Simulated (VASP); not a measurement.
# In3GaAs4 (P-43m) in VASP: single point with PBE

Aim: the single point of In3GaAs4 with PBE.

Program: VASP 6.6.1. These are calculated values, not measurements. Logs are shortened: lines on timing, memory, paths and dates and some standing lists are left out, and cuts for length are marked.

### Step 1. The cell of the first run

The structure is cubic, space group P-43m (No. 215). Conventional cell: a = 5.998 Å, b = 5.998 Å, c = 5.998 Å, α = 90.00°, β = 90.00°, γ = 90.00°. Ga (site symmetry -43m) has 4 As at 2.49 Å within 3.3 Å. As (site symmetry 3m) has 1 Ga at 2.49 Å and 3 In at 2.64 Å within 3.3 Å. In (site symmetry -42m) has 4 As at 2.64 Å within 3.5 Å.

### Step 2. Single point, PBE, non-collinear spin, zero start, spin-orbit coupling

File INCAR:

```
SYSTEM = In3GaAs4
  PREC = Accurate
  ENCUT = 520
  EDIFF = 1E-6
  ISMEAR = -1
  SIGMA = 0.02
  LREAL = .False.
  LASPH = .True.
  NELM = 150
  ALGO = Normal
  ISIF = 2
  LWAVE = .False.
  LCHARG = .False.
  MAGMOM = 0 0 0 0 0 0 0 0 0 0 0 0 0 0 0 0 0 0 0 0 0 0 0 0
  LORBIT = 11
  LSORBIT = .True.
  GGA_COMPAT = .False.
  LORBMOM = .True.
  GGA = PE
  NBANDS = 90
```

File KPOINTS:

```
regular mesh
0
Gamma
  4 4 4
  0 0 0
```

File POSCAR:

```
In3GaAs4
1.0
    5.9982332510      0.0000000000      0.0000000000
    0.0000000000      5.9982332510      0.0000000000
    0.0000000000      0.0000000000      5.9982332510
Ga As In
1 4 3
Direct
    0.0000000000      0.0000000000      0.0000000000
    0.2396018501      0.2396018501      0.2396018501
    0.7603981499      0.7603981499      0.2396018501
    0.7603981499      0.2396018501      0.7603981499
    0.2396018501      0.7603981499      0.7603981499
    0.5000000000      0.5000000000      0.0000000000
    0.5000000000      0.0000000000      0.5000000000
    0.0000000000      0.5000000000      0.5000000000
```

Potentials or basis: VASP PAW PBE potentials, release 64 (Ga_d, As, In_d).

Run with:

```sh
$ cat potpaw_PBE.64/Ga_d/POTCAR potpaw_PBE.64/As/POTCAR potpaw_PBE.64/In_d/POTCAR > POTCAR
$ mpirun -np 1 vasp_ncl > vasp.out
```

OUTCAR:

```text
SYSTEM = In3GaAs4
   PREC = Accurate
   ENCUT = 520
   EDIFF = 1E-6
   ISMEAR = -1
   LREAL = .False.
   LASPH = .True.
   NELM = 150
   ISIF = 2
   LORBIT = 11
   LSORBIT = .True.
   GGA = PE

 ion  position               nearest neighbor table
   1  0.000  0.000  0.000-   2 2.49   3 2.49   4 2.49   5 2.49
   2  0.240  0.240  0.240-   1 2.49   6 2.64   7 2.64   8 2.64
   3  0.760  0.760  0.240-   1 2.49   6 2.64   7 2.64   8 2.64
   4  0.760  0.240  0.760-   1 2.49   6 2.64   7 2.64   8 2.64
   5  0.240  0.760  0.760-   1 2.49   6 2.64   7 2.64   8 2.64
   6  0.500  0.500  0.000-   2 2.64   3 2.64   4 2.64   5 2.64
   7  0.500  0.000  0.500-   2 2.64   3 2.64   4 2.64   5 2.64
   8  0.000  0.500  0.500-   2 2.64   3 2.64   4 2.64   5 2.64

  LATTYP: Found a simple cubic cell.
 ALAT       =     5.9982332510

  Lattice vectors:

 A1 = (   5.9982332510,   0.0000000000,   0.0000000000)
 A2 = (   0.0000000000,   5.9982332510,   0.0000000000)
 A3 = (   0.0000000000,   0.0000000000,   5.9982332510)

Analysis of symmetry for initial positions (statically):
=====================================================================
 Subroutine PRICEL returns:
 Original cell was already a primitive cell.

 Routine SETGRP: Setting up the symmetry group for a
 simple cubic supercell.

 Subroutine GETGRP returns: Found 24 space group operations
 (whereof 24 operations were pure point group operations)
 out of a pool of 48 trial point group operations.

The static configuration has the point symmetry T_d .

Analysis of symmetry for dynamics (positions and initial velocities):
=====================================================================
 Subroutine PRICEL returns:
 Original cell was already a primitive cell.

 Routine SETGRP: Setting up the symmetry group for a
 simple cubic supercell.

 Subroutine GETGRP returns: Found 24 space group operations
 (whereof 24 operations were pure point group operations)
 out of a pool of 48 trial point group operations.

The dynamic configuration has the point symmetry T_d .

Analysis of structural, dynamic, and magnetic symmetry:
=====================================================================
 Subroutine PRICEL returns:
 Original cell was already a primitive cell.

 Routine SETGRP: Setting up the symmetry group for a
 simple cubic supercell.

 Subroutine GETGRP returns: Found 24 space group operations
 (whereof 24 operations were pure point group operations)
 out of a pool of 48 trial point group operations.

The overall configuration has the point symmetry T_d .

 Subroutine INISYM returns: Found 24 space group operations
 (whereof 24 operations are pure point group operations),
 and found     1 'primitive' translations

[... 1172 lines left out ...]
  6        -0.000   0.000  -0.000
  7         0.000  -0.000  -0.000
  8        -0.000   0.000  -0.000
 ----------------------------------------
           -0.000   0.000  -0.000

 orbital moment (z)

 # of ion     p       d       tot
 ----------------------------------------
  1         0.000  -0.000  -0.000
  2         0.000  -0.000  -0.000
  3         0.000   0.000   0.000
  4         0.000   0.000   0.000
  5        -0.000   0.000  -0.000
  6         0.000   0.000   0.000
  7         0.000   0.000   0.000
  8         0.000  -0.000  -0.000
 ----------------------------------------
           -0.000   0.000  -0.000

 Spin-Orbit-Coupling matrix elements

 Ion:    1  E_soc:     -0.0115820
 l=   1
     0.0000000    -0.0011127    -0.0011127
    -0.0011127     0.0000000    -0.0011127
    -0.0011127    -0.0011127     0.0000000
 l=   2
     0.0000000    -0.0001564     0.0000000    -0.0001564    -0.0006612
    -0.0001564     0.0000000    -0.0004959    -0.0001564    -0.0001653
     0.0000000    -0.0004959     0.0000000    -0.0004959     0.0000000
    -0.0001564    -0.0001564    -0.0004959     0.0000000    -0.0001653
    -0.0006612    -0.0001653     0.0000000    -0.0001653     0.0000000
 l=   3
     0.0000000     0.0000000     0.0000000     0.0000000     0.0000000     0.0000000     0.0000000
     0.0000000     0.0000000     0.0000000     0.0000000     0.0000000     0.0000000     0.0000000
     0.0000000     0.0000000     0.0000000     0.0000000     0.0000000     0.0000000     0.0000000
     0.0000000     0.0000000     0.0000000     0.0000000     0.0000000     0.0000000     0.0000000
[... 129 lines left out ...]
 l=   2
     0.0000000    -0.0012956     0.0000000    -0.0012941    -0.0051366
    -0.0012956     0.0000000    -0.0038428    -0.0012956    -0.0012809
     0.0000000    -0.0038428     0.0000000    -0.0038516     0.0000000
    -0.0012941    -0.0012956    -0.0038516     0.0000000    -0.0012850
    -0.0051366    -0.0012809     0.0000000    -0.0012850     0.0000000
 l=   3
     0.0000000     0.0000000     0.0000000     0.0000000     0.0000000     0.0000000     0.0000000
     0.0000000     0.0000000     0.0000000     0.0000000     0.0000000     0.0000000     0.0000000
     0.0000000     0.0000000     0.0000000     0.0000000     0.0000000     0.0000000     0.0000000
     0.0000000     0.0000000     0.0000000     0.0000000     0.0000000     0.0000000     0.0000000
     0.0000000     0.0000000     0.0000000     0.0000000     0.0000000     0.0000000     0.0000000
     0.0000000     0.0000000     0.0000000     0.0000000     0.0000000     0.0000000     0.0000000
     0.0000000     0.0000000     0.0000000     0.0000000     0.0000000     0.0000000     0.0000000

 total charge

# of ion       s       p       d       tot
------------------------------------------
    1        0.883   0.732   9.989  11.604
    2        1.221   1.560   0.023   2.803
    3        1.221   1.560   0.023   2.803
    4        1.221   1.560   0.023   2.803
    5        1.221   1.560   0.023   2.803
    6        0.850   0.722   9.885  11.458
    7        0.850   0.722   9.885  11.458
    8        0.850   0.722   9.885  11.458
--------------------------------------------------
tot          8.316   9.138  39.736  57.189

 magnetization (x)

# of ion       s       p       d       tot
------------------------------------------
    1        0.000   0.000  -0.000  -0.000
    2        0.000   0.000   0.000   0.000
    3        0.000  -0.000   0.000  -0.000
    4       -0.000  -0.000   0.000  -0.000
    5        0.000   0.000  -0.000   0.000
    6        0.000  -0.000  -0.000  -0.000
    7        0.000  -0.000  -0.000  -0.000
    8        0.000   0.000   0.000   0.000
--------------------------------------------------
tot          0.000  -0.000  -0.000  -0.000

 magnetization (y)

# of ion       s       p       d       tot
------------------------------------------
    1        0.000   0.000   0.000   0.000
    2       -0.000   0.000   0.000   0.000
    3       -0.000  -0.000  -0.000  -0.000
    4        0.000   0.000   0.000   0.000
    5       -0.000   0.000   0.000   0.000
    6        0.000   0.000  -0.000   0.000
    7        0.000   0.000   0.000   0.000
    8        0.000  -0.000  -0.000  -0.000
--------------------------------------------------
tot         -0.000   0.000  -0.000   0.000

 magnetization (z)

# of ion       s       p       d       tot
------------------------------------------
    1       -0.000   0.000   0.000  -0.000
    2        0.000   0.000  -0.000   0.000
    3       -0.000   0.000   0.000   0.000
    4        0.000   0.000   0.000   0.000
    5        0.000  -0.000   0.000  -0.000
    6        0.000  -0.000  -0.000  -0.000
    7        0.000  -0.000  -0.000  -0.000
    8        0.000  -0.000   0.000   0.000
--------------------------------------------------
tot         -0.000   0.000   0.000   0.000
```

stdout:

```text
POSCAR found type information on POSCAR GaAsIn
 POSCAR found :  3 types and       8 ions
 scaLAPACK will be used
 LDA part: xc-table for (Slater+PW92), standard interpolation
 POSCAR, INCAR and KPOINTS ok, starting setup
 FFT: planning ... GRIDC
 FFT: planning ... GRID_SOFT
 FFT: planning ... GRID
 WAVECAR not read
 entering main loop
```

Wall time 11 min (1 thread of Oxide Virtual Turin-like, shared host); peak memory 0.89 GiB.

Results:

- Free energy: -31.4155 eV
- Pressure: 2.3 GPa
- Largest force: 0.017 eV/Å
- Net moment: 0.00 μB per cell
- Valence electrons inside the program's atomic spheres: Ga 11.60; As 2.80; In 11.46

Forces on the atoms (eV/Å):
```
Ga   0.000  0.000  0.000
As   0.010  0.010  0.010
As  -0.010 -0.010  0.010
As  -0.010  0.010 -0.010
As   0.010 -0.010 -0.010
In   0.000  0.000  0.000
In   0.000  0.000  0.000
In   0.000  0.000  0.000
```

Moments on the atoms (μB; x, y, z):
```
Ga  0.00 0.00 0.00
As  0.00 0.00 0.00
As  0.00 0.00 0.00
As  0.00 0.00 0.00
As  0.00 0.00 0.00
In  0.00 0.00 0.00
In  0.00 0.00 0.00
In  0.00 0.00 0.00
```
